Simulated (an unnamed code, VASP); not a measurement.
Ir in VASP and in the unnamed code

File POSCAR:

```
Ir
1.0
    2.6194997309      0.0000000000      0.0000000000
   -1.3097498655      2.2685533122      0.0000000000
    0.0000000000      0.0000000000      2.4475950611
Ir
1
Direct
    0.0000000000      0.0000000000      0.0000000000
```

INCAR.step1

```
PREC = Accurate ; ENCUT = 600
ISMEAR = 0 ; SIGMA = 0.1
LREAL = False ; LASPH = True
NELM = 60 ; GGA = PE
ALGO = Normal ; EDIFF = 1E-4
LWAVE = True ; LCHARG = False
```

Contents of INCAR.step2:

```
PREC = Accurate ; ENCUT = 600
EDIFF = 1E-6 ; ISMEAR = 0
SIGMA = 0.1 ; LREAL = False
LASPH = True ; NELM = 60
ALGO = Normal ; ISIF = 3
LWAVE = False ; LCHARG = False
METAGGA = R2SCAN ; LMIXTAU = True
IBRION = 2 ; NSW = 90
EDIFFG = -0.04 ; ISTART = 1
```

Contents of KPOINTS:

```
regular mesh
0
Gamma
  9 9 8
```

Input for the unnamed code:

```yaml
crystal:
  lattice:
    - [2.6194997309, 0.0, 0.0]
    - [-1.3097498655, 2.2685533122, 0.0]
    - [0.0, 0.0, 2.4475950611]
  atoms:
    - { symbol: Ir, position: [0.0, 0.0, 0.0] }
basis:
  ecutwfc: 500
kpoints:
  mp_grid: { grid: [9, 9, 8] }
hamiltonian:
  xc: r2scan
scf:
  occupations: { method: gaussian, width: 0.1 }
  lower_state_search: "off"
output:
  forces: true
  stress: true
  eigenvalues: true
relax:
  adjacent_minimum: "off"
  f_tol: 0.04
  max_steps: 70
  cell: { stress_tol: 0.4 }
```

Alike in both runs: task relaxation of cell and atoms; functional r2SCAN; k mesh 9 × 9 × 8; occupations gaussian, width 0.1 eV; no spin polarisation.

|  | VASP | unnamed code |
| --- | --- | --- |
| version | VASP 6.6.1 | unnamed code |
| potentials or method | VASP PAW PBE potentials, release 64 (Ir) | scalar-relativistic, plane waves, PAW |
| plane-wave cutoff (eV) | 600 | 500 |
| valence electrons in the cell | 9 | 17 |

VASP gave:

* gap on the k mesh at the Fermi level, each at its own relaxed structure (eV): none
* relaxed volume (Å³/atom): 15.62
* relaxed length of the cell vector where the two differ most in proportion (Å): 2.589

Q: Estimate the unnamed code's values.

A: gap on the k mesh at the Fermi level, each at its own relaxed structure (eV): none; relaxed volume (Å³/atom): 15.54; relaxed length of the cell vector where the two differ most in proportion (Å): 2.583.

VASP's potentials were made for PBE, not for r2SCAN. A gap of «none» marks a metal or a gap that the smearing closes. VASP's potentials hold 9 valence electrons a cell and the unnamed code's 17, so a difference there can come from the potentials and not from the codes.

Spin-orbit coupling is off throughout.
